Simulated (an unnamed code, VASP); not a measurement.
Two plane-wave programs on Ti

```
CELL_PARAMETERS angstrom
3.25551 0.00000 0.00000
0.00000 3.25551 0.00000
0.00000 0.00000 24.76652
ATOMIC_POSITIONS crystal
Ti 0.50000 0.50000 0.30735
Ti 0.00000 0.00000 0.36890
Ti 0.50000 0.50000 0.43389
Ti 0.00000 0.00000 0.50000
Ti 0.50000 0.50000 0.56611
Ti 0.00000 0.00000 0.63110
Ti 0.50000 0.50000 0.69265
```

Alike in both runs: functional PBE; k mesh 11 × 11 × 1; occupations gaussian, width 0.1 eV; no spin polarisation.

The unnamed code relaxed the structure, and its values are those at the end. VASP's run is a single point on that final structure, the one shown.

```csv
,VASP,unnamed code
version,VASP 6.6.1,unnamed code
potentials or method,"VASP PAW PBE potentials, release 64 (Ti_sv)","scalar-relativistic, plane waves, PAW"
plane-wave cutoff (eV),520,420
valence electrons in the cell,84,84
```

|  | VASP | unnamed code | unnamed code less VASP |
| --- | --- | --- | --- |
| gap on the k mesh at the Fermi level (eV) | none | none | - |
| rms of the force components (eV/Å) | 0.008 | 0.006 | -0.0027 |

A gap of «none» marks a metal or a gap that the smearing closes. The unnamed code's warnings: xc potential rough in thin density.

How long it took:

- unnamed code: 173 s of wall time on 1 thread of an Intel Xeon at 2.7 GHz, started by `dft run input.yaml --threads 1 --pin off --max-ram 2560MiB --backend cpu --events-out ev --progress --plain --runs-dir out`.

Each run was timed once on a shared host, so it is rough. The unnamed code's time covers its whole relaxation, of 4 steps. The unnamed code was a development build. These times show the scale of the cost.
